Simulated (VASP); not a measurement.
Input of a VASP 6.6.1 run:

File INCAR:

```
SYSTEM = SiGe
PREC = Accurate
ENCUT = 410
EDIFF = 1E-6
ISMEAR = -1
SIGMA = 0.02
LREAL = .FALSE.
LASPH = .TRUE.
NELM = 120
ALGO = Normal
ISIF = 2
LWAVE = .FALSE.
LCHARG = .FALSE.
GGA = PS
NBANDS = 86
GGA_COMPAT = .FALSE.
```

File KPOINTS:

```
regular mesh
0
G
  3 3 3
  0 0 0
```

File POSCAR:

```
SiGe
1.0
    7.3724875181     -0.0000000001      0.0000000000
   -3.6862437590      6.3847614798      0.0000000000
    0.0000000000      0.0000000000      6.1306785651
Ge Si
8 8
Direct
    0.0077541297      0.0026206147      0.0042171514
    0.0010195407      0.0008647152      0.5042188996
   -0.0083175245      0.5010046202     -0.0041163469
   -0.0173226120      0.4813860329      0.4943113503
    0.5109226912     -0.0009553998      0.0016327720
    0.5094908781      0.0112898501      0.4992835569
    0.4852066968      0.5024598037     -0.0121753243
    0.5113288421      0.5012746381      0.5053153525
    0.1761697257      0.3426569664      0.2554792236
    0.3362384220      0.1639950064      0.7516990087
    0.1664912537      0.8248677757      0.2645198215
    0.3255497184      0.6715611873      0.7435447727
    0.6549685482      0.3353509770      0.2393381066
    0.8344136473      0.1577394869      0.7545784616
    0.6627299678      0.8265721463      0.2511787209
    0.8432257235      0.6773996200      0.7585727992
```

Potentials or basis: VASP PAW PBE potentials, release 64 (Ge_d, Si).

Command:

```sh
$ cat potpaw_PBE.64/Ge_d/POTCAR potpaw_PBE.64/Si/POTCAR > POTCAR
$ mpirun -np 1 vasp_std > vasp.out
```

(1) Estimate the pressure.

(2) Estimate the band gap on the k mesh.

Answers

(1) -1.4 GPa.

(2) zero (bands 72 and 73 overlap by 1.29 eV).

Caveat: the atoms stand as in a frame of molecular dynamics; the PAW data sets were made with another functional, which shifts forces and pressure a little.

Cost: the PBEsol single point behind this (16 atoms in its input) took 4.4 min of wall time on one MPI rank of Intel Xeon Platinum 8259CL (Skylake/Cascade Lake). The host was shared, so the time is rough.
